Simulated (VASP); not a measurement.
# WSe2 in VASP: single point with LDA

Aim: the single point of WSe2 with LDA.

All numbers are computed with VASP 6.6.1; they aren't measurements. Logs are shortened: lines on timing, memory, paths and dates and some standing lists are left out, and cuts for length are marked.

## 1. The cell of the first run

The cell holds a sheet with vacuum, 6 atoms: a = 3.331 Å, b = 3.331 Å, c = 43.468 Å, α = 90.00°, β = 90.00°, γ = 120.00°.

## 2. Single point, LDA

The input, INCAR:

```
SYSTEM = WSe2
PREC = Accurate ; ENCUT = 400
EDIFF = 1E-6 ; ISMEAR = 0
SIGMA = 0.01 ; LREAL = .False.
LASPH = .True. ; NELM = 120
ALGO = Normal ; ISIF = 2
LWAVE = .False. ; LCHARG = .False.
LDIPOL = .True. ; IDIPOL = 3
DIPOL = 0.5 0.5 0.345 ; GGA = CA
NBANDS = 35 ; GGA_COMPAT = .False.
NELMDL = -8
```

The input, KPOINTS:

```
regular mesh
0
Gamma
  12 12 1
  0 0 0
```

The input, POSCAR:

```
WSe2
1.0
    3.3312300000      0.0000000000      0.0000000000
   -1.6656150000      2.8849298058      0.0000000000
    0.0000000000      0.0000000000     43.4680000000
W Se
2 4
Direct
    0.3333333333      0.6666666667      0.4178587837
    0.6666666667      0.3333333333      0.2723040947
    0.6666666667      0.3333333333      0.4554281694
    0.6666666667      0.3333333333      0.3802073549
    0.3333333333      0.6666666667      0.3099555236
    0.3333333333      0.6666666667      0.2347347091
```

Potentials or basis: VASP PAW LDA potentials, release 64 (W_sv, Se).

The run is started by

```bash
$ cat potpaw_LDA.64/W_sv/POTCAR potpaw_LDA.64/Se/POTCAR > POTCAR
$ mpirun -np 1 vasp_std > vasp.out
```

OUTCAR:

```text
SYSTEM = WSe2
   PREC = Accurate
   ENCUT = 400
   EDIFF = 1E-6
   ISMEAR = 0
   LREAL = .False.
   LASPH = .True.
   NELM = 120
   ISIF = 2
   GGA = CA
   NELMDL = -8

 ion  position               nearest neighbor table
   1  0.333  0.667  0.418-   3 2.52   3 2.52   3 2.52   4 2.53   4 2.53   4 2.53
   2  0.667  0.333  0.272-   6 2.52   6 2.52   6 2.52   5 2.53   5 2.53   5 2.53
   3  0.667  0.333  0.455-   1 2.52   1 2.52   1 2.52
   4  0.667  0.333  0.380-   1 2.53   1 2.53   1 2.53
   5  0.333  0.667  0.310-   2 2.53   2 2.53   2 2.53
   6  0.333  0.667  0.235-   2 2.52   2 2.52   2 2.52

  LATTYP: Found a hexagonal cell.
 ALAT       =     3.3312300000
 C/A-ratio  =    13.0486336879

  Lattice vectors:

 A1 = (   3.3312300000,   0.0000000000,   0.0000000000)
 A2 = (  -1.6656150000,   2.8849298058,   0.0000000000)
 A3 = (   0.0000000000,   0.0000000000,  43.4680000000)

Analysis of symmetry for initial positions (statically):
=====================================================================
 Subroutine PRICEL returns:
 Original cell was already a primitive cell.

 Routine SETGRP: Setting up the symmetry group for a
 hexagonal supercell.

 Subroutine GETGRP returns: Found 12 space group operations
 (whereof  6 operations were pure point group operations)
 out of a pool of 24 trial point group operations.

The static configuration has the point symmetry C_3v.
 The point group associated with its full space group is D_3d.

Analysis of symmetry for dynamics (positions and initial velocities):
=====================================================================
 Subroutine PRICEL returns:
 Original cell was already a primitive cell.

 Routine SETGRP: Setting up the symmetry group for a
 hexagonal supercell.

 Subroutine GETGRP returns: Found 12 space group operations
 (whereof  6 operations were pure point group operations)
 out of a pool of 24 trial point group operations.

The dynamic configuration has the point symmetry C_3v.
 The point group associated with its full space group is D_3d.

 Subroutine INISYM returns: Found 12 space group operations
 (whereof  6 operations are pure point group operations),
 and found     1 'primitive' translations

----------------------------------------------------------------------------------------

                                     Primitive cell

  volume of cell :     417.7433

  direct lattice vectors                    reciprocal lattice vectors
     3.331230000  0.000000000  0.000000000     0.300189420  0.173314442  0.000000000
    -1.665615000  2.884929806  0.000000000     0.000000000  0.346628884  0.000000000
     0.000000000  0.000000000 43.468000000     0.000000000  0.000000000  0.023005429

  length of vectors
     3.331230000  3.331230000 43.468000000     0.346628884  0.346628884  0.023005429

  position of ions in fractional coordinates (direct lattice)
     0.333333333  0.666666667  0.417858784
     0.666666667  0.333333333  0.272304095
     0.666666667  0.333333333  0.455428169
     0.666666667  0.333333333  0.380207355
     0.333333333  0.666666667  0.309955524
     0.333333333  0.666666667  0.234734709

  ion indices of the primitive-cell ions
   primitive index   ion index
                 1           1
                 2           2
                 3           3
                 4           4
                 5           5
                 6           6

----------------------------------------------------------------------------------------

 KPOINTS: regular mesh

Automatic generation of k-mesh.
 Grid dimensions read from file:
 generate k-points for:   12   12    1

 Generating k-lattice:

  Cartesian coordinates                     Fractional coordinates (reciprocal lattice)
     0.025015785  0.014442870  0.000000000     0.083333333  0.000000000  0.000000000
     0.000000000  0.028885740  0.000000000     0.000000000  0.083333333  0.000000000
     0.000000000  0.000000000  0.023005429     0.000000000  0.000000000  1.000000000

  Length of vectors
     0.028885740  0.028885740  0.023005429

  Shift w.r.t. Gamma in fractional coordinates (k-lattice)
     0.000000000  0.000000000  0.000000000

 Subroutine IBZKPT returns following result:
 ===========================================

 Found     19 irreducible k-points:

 Following reciprocal coordinates:
            Coordinates               Weight
  0.000000  0.000000  0.000000      1.000000
  0.083333  0.000000  0.000000      6.000000
  0.166667  0.000000  0.000000      6.000000
  0.250000  0.000000  0.000000      6.000000
  0.333333  0.000000  0.000000      6.000000
  0.416667  0.000000  0.000000      6.000000
[... 11 lines left out ...]
  0.333333  0.250000  0.000000     12.000000
  0.333333  0.333333  0.000000      2.000000
   k-points           NKPTS =     19   k-points in BZ     NKDIM =     19   number of bands    NBANDS=     35
   number of dos      NEDOS =    301   number of ions     NIONS =      6
   total plane-waves  NPLWV = 165888
   dimension x,y,z NGX =    24 NGY =   24 NGZ =  288
   dimension x,y,z NGXF=    48 NGYF=   48 NGZF=  576
   ions per type =               2   4
   NGX,Y,Z   is equivalent  to a cutoff of  11.98, 11.98, 11.01 a.u.
   NGXF,Y,Z  is equivalent  to a cutoff of  23.95, 23.95, 22.03 a.u.
 SYSTEM =  WSe2
   PREC   = accura    normal or accurate (medium, high low for compatibility)
   ISTART =      0    job   : 0-new  1-cont  2-samecut
   ICHARG =      2    charge: 1-file 2-atom 10-const
   ISPIN  =      1    spin polarized calculation?
   LNONCOLLINEAR =      F non collinear calculations
   LSORBIT =      F    spin-orbit coupling
   LASPH  =      T    aspherical Exc in radial PAW
   ENCUT  =  400.0 eV  29.40 Ry    5.42 a.u.   5.43  5.43 70.89*2*pi/ulx,y,z
   NELM   =    120;   NELMIN=  2; NELMDL= -8     # of ELM steps
   EDIFF  = 0.1E-05   stopping-criterion for ELM
   LREAL  =      F    real-space projection
   EDIFFG = 0.1E-04   stopping-criterion for IOM
   NSW    =      0    number of steps for IOM
   IBRION =     -1    ionic relax: 0-MD 1-quasi-New 2-CG
   NFREE  =      0    steps in history (QN), initial steepest desc. (CG)
   ISIF   =      2    stress and relaxation
   ISYM   =      2    0-nonsym 1-usesym 2-fastsym
   POTIM  = 0.5000    time-step for ionic-motion
   TEBEG  =    0.0;   TEEND  =   0.0 temperature during run
   PSTRESS=    0.0 pullay stress
   NELECT =      52.0000    total number of electrons
   NUPDOWN=      -1.0000    fix difference up-down
   EMIN   =  10.00;   EMAX   =-10.00  energy-range for DOS
   EFERMI =   0.00;   METHOD = LEGACY
   ISMEAR =     0;   SIGMA  =   0.01  broadening in eV -4-tet -1-fermi 0-gaus
   EFERMI_NEDOS =   21; number of points for ismear=-14 and -15
   IALGO  =     38    algorithm
   IMIX   =      4    mixing-type and parameters
     AMIX     =   0.40;   BMIX     =  1.00
     AMIX_MAG =   1.60;   BMIX_MAG =  1.00
  volume/ion in A,a.u.               =      69.62       469.85
  Fermi-wavevector in a.u.,A,eV,Ry     =   0.817409  1.544679  9.090835  0.668158
  Thomas-Fermi vector in A             =   1.927852
   LORBIT       =      0    0 simple, 1 ext, 2 COOP (PROOUT), +10 PAW based schemes
   GGA     = CA    functional components
   LHFCALC =     F    Hartree Fock is set to
   AEXX    =    0.0000 exact exchange contribution
   IVDW    =     0    specifies the selected vdW correction
   LEPSILON=     F    determine dielectric tensor
   LRPA    =     F    only Hartree local field effects (RPA)
 non-spin polarized calculation
 Gauss-broadening in eV      SIGMA  =   0.01
  energy-cutoff  :      400.00
  volume of cell :      417.74
 maximum number of plane-waves:      7737
 NGX is ok and might be reduce to    24

 dipolmoment           0.000000      0.000000      0.000157 electrons x Angstroem

 number of electron      52.0000000 magnetization

 dipolmoment           0.000000      0.000000     -0.000006 electrons x Angstroem

 Free energy of the ion-electron system (eV)
  ---------------------------------------------------
  ext. energy  EPLUGINS =         0.00000000
  ---------------------------------------------------
  free energy    TOTEN  =       -48.27483694 eV

  energy without entropy =      -48.27483694  energy(sigma->0) =      -48.27483694

 E-fermi :  -1.6261     XC(G=0):  -3.4814

 val. band max:       -1.7643630090   @ k =   0.0000   0.0000   0.0000
 cond. band min:      -0.7623810775   @ k =   0.3333   0.3333   0.0000
 fundamental gap:      1.0019819314
 Fermi energy:        -1.6260627516

 k-point     1 :       0.0000    0.0000    0.0000
  band No.  band energies     occupation
      1     -75.7277      2.00000
      2     -75.7277      2.00000
      3     -40.2156      2.00000
      4     -40.2155      2.00000
      5     -40.1242      2.00000
      6     -40.1242      2.00000
[... 27 lines left out ...]
     34       1.0757      0.00000
     35       2.2627      0.00000

 k-point     2 :       0.0833    0.0000    0.0000
  band No.  band energies     occupation
      1     -75.7271      2.00000
      2     -75.7271      2.00000
      3     -40.2128      2.00000
      4     -40.2128      2.00000
      5     -40.1386      2.00000
      6     -40.1386      2.00000
[... 27 lines left out ...]
     34       0.9815      0.00000
     35       2.7355      0.00000

 k-point     3 :       0.1667    0.0000    0.0000
  band No.  band energies     occupation
      1     -75.7254      2.00000
      2     -75.7254      2.00000
      3     -40.2052      2.00000
      4     -40.2052      2.00000
      5     -40.1777      2.00000
      6     -40.1777      2.00000
[... 27 lines left out ...]
     34       1.4164      0.00000
     35       3.2878      0.00000

 k-point     4 :       0.2500    0.0000    0.0000
  band No.  band energies     occupation
      1     -75.7232      2.00000
      2     -75.7232      2.00000
      3     -40.2307      2.00000
      4     -40.2307      2.00000
      5     -40.1948      2.00000
      6     -40.1948      2.00000
[... 27 lines left out ...]
     34       1.8910      0.00000
     35       3.7993      0.00000

 k-point     5 :       0.3333    0.0000    0.0000
  band No.  band energies     occupation
      1     -75.7209      2.00000
      2     -75.7209      2.00000
      3     -40.2831      2.00000
      4     -40.2831      2.00000
      5     -40.1844      2.00000
      6     -40.1844      2.00000
[... 448 lines left out ...]
 k-point    17 :       0.2500    0.2500    0.0000
  band No.  band energies     occupation
      1     -75.7187      2.00000
      2     -75.7187      2.00000
      3     -40.2964      2.00000
      4     -40.2964      2.00000
      5     -40.2136      2.00000
      6     -40.2136      2.00000
[... 27 lines left out ...]
     34       2.6933      0.00000
     35       3.9480      0.00000

 k-point    18 :       0.3333    0.2500    0.0000
  band No.  band energies     occupation
      1     -75.7178      2.00000
      2     -75.7178      2.00000
      3     -40.2992      2.00000
      4     -40.2992      2.00000
      5     -40.2346      2.00000
      6     -40.2346      2.00000
[... 27 lines left out ...]
     34       2.6540      0.00000
     35       3.6090      0.00000

 k-point    19 :       0.3333    0.3333    0.0000
  band No.  band energies     occupation
      1     -75.7175      2.00000
      2     -75.7175      2.00000
      3     -40.2837      2.00000
      4     -40.2837      2.00000
      5     -40.2589      2.00000
      6     -40.2589      2.00000
[... 27 lines left out ...]
     34       2.6314      0.00000
     35       3.8190      0.00000

------------------------ aborting loop because EDIFF is reached ----------------------------------------

 vacuum level on the upper side and lower side of the slab       (xc-potential included)        -0.147        -0.148

  FORCE on cell =-STRESS in cart. coord.  units (eV):
  Direction    XX          YY          ZZ          XY          YZ          ZX
  --------------------------------------------------------------------------------------
  -------------------------------------------------------------------------------------
  Total       -3.8778399     -3.8778399      0.5953277      0.0000000      0.0000000      0.0000000
  in kB      -14.8727381    -14.8727381      2.2832692      0.0000000      0.0000000      0.0000000
  external PRESSURE =      -9.1540690 kB  Pullay stress =       0.0000000 kB

 VOLUME and BASIS-vectors are now :
 -----------------------------------------------------------------------------
  energy-cutoff  :      400.00
  volume of cell :      417.74
      direct lattice vectors                 reciprocal lattice vectors
     3.331230000  0.000000000  0.000000000     0.300189420  0.173314442  0.000000000
    -1.665615000  2.884929806  0.000000000     0.000000000  0.346628884  0.000000000
     0.000000000  0.000000000 43.468000000     0.000000000  0.000000000  0.023005429

 POSITION                                       TOTAL-FORCE (eV/Angst)
 -----------------------------------------------------------------------------------
     -0.00000      1.92329     18.16349         0.000000      0.000000      0.000598
      1.66562      0.96164     11.83651        -0.000000     -0.000000     -0.000598
      1.66562      0.96164     19.79655        -0.000000      0.000000      0.097551
      1.66562      0.96164     16.52685        -0.000000      0.000000     -0.095921
     -0.00000      1.92329     13.47315         0.000000     -0.000000      0.095921
     -0.00000      1.92329     10.20345         0.000000     -0.000000     -0.097551
 -----------------------------------------------------------------------------------
    total drift:                                0.000000      0.000000      0.000034

  FREE ENERGIE OF THE ION-ELECTRON SYSTEM (eV)
  ---------------------------------------------------
  free  energy   TOTEN  =       -48.2748369437 eV

  energy  without entropy=      -48.2748369437  energy(sigma->0) =      -48.27483694

 vacuum level on the upper side and lower side of the slab         3.206         3.205
```

Wall time 5 min (1 thread of Intel Xeon Platinum 8259CL at 2.50GHz (Skylake/Cascade Lake), shared host); peak memory 0.41 GiB.

Results:

* Free energy: -48.2748 eV
* Largest force: 0.098 eV/Å
* Band gap on the k mesh: 1.00 eV (least direct gap 1.37 eV)

Forces on the atoms (eV/Å):
```
W    0.000  0.000  0.001
W    0.000  0.000 -0.001
Se   0.000  0.000  0.098
Se   0.000  0.000 -0.096
Se   0.000  0.000  0.096
Se   0.000  0.000 -0.098
```

Caveat: spin-orbit coupling is left out, which moves the levels of the heavy elements.
